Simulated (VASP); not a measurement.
Here is a VASP 6.6.1 calculation.

INCAR

```
PREC     = Accurate       # precision mode
ENCUT    = 500            # plane-wave cutoff, eV
EDIFF    = 1E-6           # SCF threshold, eV
ISMEAR   = 0              # smearing method
SIGMA    = 0.05           # smearing width, eV
LREAL    = F              # projectors in reciprocal space
LASPH    = T              # aspherical terms in the spheres
NELM     = 120            # most SCF steps
ALGO     = Normal         # electronic algorithm
ISIF     = 2              # what is computed and relaxed
LWAVE    = F              # write WAVECAR
LCHARG   = T              # write CHGCAR
LELF     = T              # ELF
LVHAR    = T            
NBANDS   = 13             # bands
GGA_COMPAT= F
```

Contents of KPOINTS:

```
Automatic mesh
0
Gamma
  8 8 8
```

POSCAR

```
RaH2
1.0
   -2.3180223969      2.3180223969      3.2720006532
    2.3180223969     -2.3180223969      3.2720006532
    2.3180223969      2.3180223969     -3.2720006532
Ra H
1 2
Direct
    0.0000000000      0.0000000000      0.0000000000
    0.7500000000      0.2500000000      0.5000000000
    0.2500000000      0.7500000000      0.5000000000
```

Potentials or basis: VASP PAW LDA potentials, release 64 (Ra_sv, H).

Run with:

```console
$ cat potpaw_LDA.64/Ra_sv/POTCAR potpaw_LDA.64/H/POTCAR > POTCAR
$ mpirun -np 1 vasp_std > vasp.out
```

(1) Predict the band gap on the k mesh.

(2) What does it give for the pressure?

Results:

(1) 1.18 eV (least direct gap 1.46 eV).

(2) -1.9 GPa.

Caveat: spin-orbit coupling is left out, which moves the levels of the heavy elements.

Cost: the LDA single point behind this (3 atoms in its input) took 1.7 min (wall time) on one MPI rank of Intel Xeon 8259CL. The host was shared, so the time is rough.
